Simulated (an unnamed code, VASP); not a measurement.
# Two plane-wave programs on LiCl

```
CELL_PARAMETERS angstrom
2.02102 1.16683 7.15102
-2.02102 1.16683 7.15102
0.00000 -2.33367 7.15102
ATOMIC_POSITIONS crystal
Li 0.88302 0.88302 0.88302
Li 0.11698 0.11698 0.11698
Cl 0.23270 0.23270 0.23270
Cl 0.76730 0.76730 0.76730
```

Alike in both runs: functional PBE; k mesh 6 × 6 × 6; no spin polarisation.

The unnamed code relaxed the structure, and its values are those at the end. VASP's run is a single point on that final structure, the one shown.

|  | VASP | unnamed code |
| --- | --- | --- |
| version | VASP 6.6.1 | unnamed code |
| potentials or method | VASP PAW PBE potentials, release 64 (Li_sv, Cl) | scalar-relativistic, plane waves, PAW |
| plane-wave cutoff (eV) | 520 | 420 |
| occupations | gaussian, width 0.01 eV | fixed |
| valence electrons in the cell | 20 | 20 |

|  | VASP | unnamed code | unnamed code less VASP |
| --- | --- | --- | --- |
| gap on the k mesh at the Fermi level (eV) | 5.76 | 5.75 | -0.005 |
| least direct gap on the mesh (eV) | 5.79 | 5.78 | -0.004 |

Noted on VASP's run: the cutoff is under 1.25 times that of the potentials, so the pressure is a little rough.

Cost of the runs:

|  | unnamed code | VASP |
| --- | --- | --- |
| wall time | 23 s | not given |
| run on | 1 thread | 1 core |
| processor | AMD EPYC 7R43 (Zen 3) | Intel Xeon 6975P-C (Granite Rapids) |
| launch command | `dft run input.yaml --threads 1 --pin off --max-ram 2048MiB --backend cpu --events-out ev --progress --plain --runs-dir out` | `mpirun -np 1 vasp_std > vasp.out` |

Each run was timed once on a shared host, so it is rough. The unnamed code's time covers its whole relaxation, of 8 steps. The unnamed code was a development build.
